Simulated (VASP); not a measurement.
Here is a VASP 6.6.1 calculation.

File INCAR:

```
PREC     = Accurate       # precision mode
ENCUT    = 1300           # plane-wave cutoff, eV
EDIFF    = 1E-6           # SCF threshold, eV
ISMEAR   = 0              # smearing method
SIGMA    = 0.2            # smearing width, eV
LREAL    = F              # projectors in reciprocal space
LASPH    = T              # aspherical terms in the spheres
NELM     = 120            # most SCF steps
ALGO     = Normal         # electronic algorithm
ISIF     = 2              # what is computed and relaxed
LWAVE    = F              # write WAVECAR
LCHARG   = T              # write CHGCAR
GGA      = PE             # functional
LELF     = T              # ELF
LVHAR    = T            
NBANDS   = 16             # bands
GGA_COMPAT= F
```

KPOINTS

```
Automatic mesh
0
Gamma
  7 7 5
```

File POSCAR:

```
WC
1.0
    2.9263348885      0.0000000028      0.0000000000
   -1.4631674466      2.5342803521      0.0000000000
    0.0000000000      0.0000000000      2.8432683019
W C
1 1
Direct
    0.6666666667      0.3333333333      0.5287937305
    0.3333333333      0.6666666667      1.0289099395
```

Potentials or basis: VASP PAW PBE potentials, release 64 (W_sv, C_h).

Launch:

```bash
$ cat potpaw_PBE.64/W_sv/POTCAR potpaw_PBE.64/C_h/POTCAR > POTCAR
$ mpirun -np 1 vasp_std > vasp.out
```

Problem. Predict the band gap on the k mesh.

Solution. Zero (bands 9 and 10 overlap by 0.89 eV).

Problem. What does it give for the pressure?

Solution. 0.9 GPa.

Problem. What does it give for the largest force?

Solution. 0.004 eV/Å.

Forces on the atoms (eV/Å):
```
W    0.000  0.000  0.004
C    0.000  0.000 -0.004
```

Caveat: the k points lie up to 0.44 Å⁻¹ apart, too coarse for converged energies and pressures of a metal; spin-orbit coupling is left out, which moves the levels of the heavy elements.

Time and hardware: the PBE single point behind this (2 atoms in its input) needed 34 s of wall time on one MPI rank of Intel Xeon Platinum 8375C (Ice Lake). The host was shared with other jobs.
